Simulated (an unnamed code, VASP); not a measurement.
Two plane-wave programs on Cu

Contents of INCAR:

```
PREC = Accurate ; ENCUT = 520
EDIFF = 1E-6 ; ISMEAR = 1
SIGMA = 0.6 ; LREAL = F
LASPH = T ; NELM = 60
ALGO = Normal ; ISIF = 2
LWAVE = F ; LCHARG = F
GGA = CA ; NBANDS = 12
```

KPOINTS

```
regular mesh
0
Gamma
  15 15 15
```

The input POSCAR:

```
Cu
1.0
    0.0000000000      1.7588202533      1.7588202533
    1.7588202533      0.0000000000      1.7588202533
    1.7588202533      1.7588202533      0.0000000000
Cu
1
Direct
    0.0000000000      0.0000000000      0.0000000000
```

Input for the unnamed code:

```yaml
crystal:
  lattice:
    - [0.0, 1.7588202533, 1.7588202533]
    - [1.7588202533, 0.0, 1.7588202533]
    - [1.7588202533, 1.7588202533, 0.0]
  atoms:
    - { symbol: Cu, position: [0.0, 0.0, 0.0] }
hamiltonian:
  xc: lda
  pseudopotentials:
    kind: paw
    paw:
      Cu: "pseudopotentials/Cu.paw"
basis:
  ecutwfc: 420
  fft_grid_basis: typed
kpoints:
  mp_grid: { grid: [15, 15, 15], shift: [0, 0, 0] }
magnetization:
  spin_polarized: false
scf:
  occupations: { method: methfessel_paxton, width: 0.6 }
  lower_state_search: "off"
output:
  stress: true
```

Alike in both runs: task single point; functional LDA; k mesh 15 × 15 × 15; occupations methfessel-paxton of order 1, width 0.6 eV; no spin polarisation.

|  | VASP | unnamed code |
| --- | --- | --- |
| version | VASP 6.6.1 | unnamed code |
| potentials or method | VASP PAW LDA potentials, release 64 (Cu), cutoff 520 eV | plane waves (420 eV) with PAW, scalar-relativistic |
| valence electrons in the cell | 11 | 19 |

|  | VASP | unnamed code | unnamed code less VASP |
| --- | --- | --- | --- |
| pressure (GPa) | 0.9 | 0.0 | -0.85 |

LDA's correlation is that of Perdew and Zunger in VASP and of Perdew and Wang (1992) in the unnamed code. VASP's potentials hold 11 valence electrons a cell and the unnamed code's 19, so a difference there can come from the potentials and not from the codes.

Time and hardware:

- unnamed code: 1.2 s of wall time on 2 threads of an Arm Neoverse N1, started by `dft run input.yaml --threads 2 --pin off --max-ram 5120MiB --backend cpu --events-out ev --progress --plain --runs-dir out`.

Each run was timed once on a host shared with other jobs, which can slow it. A time includes anything else that the run computed. The unnamed code was a development build. These times show the scale of the cost.
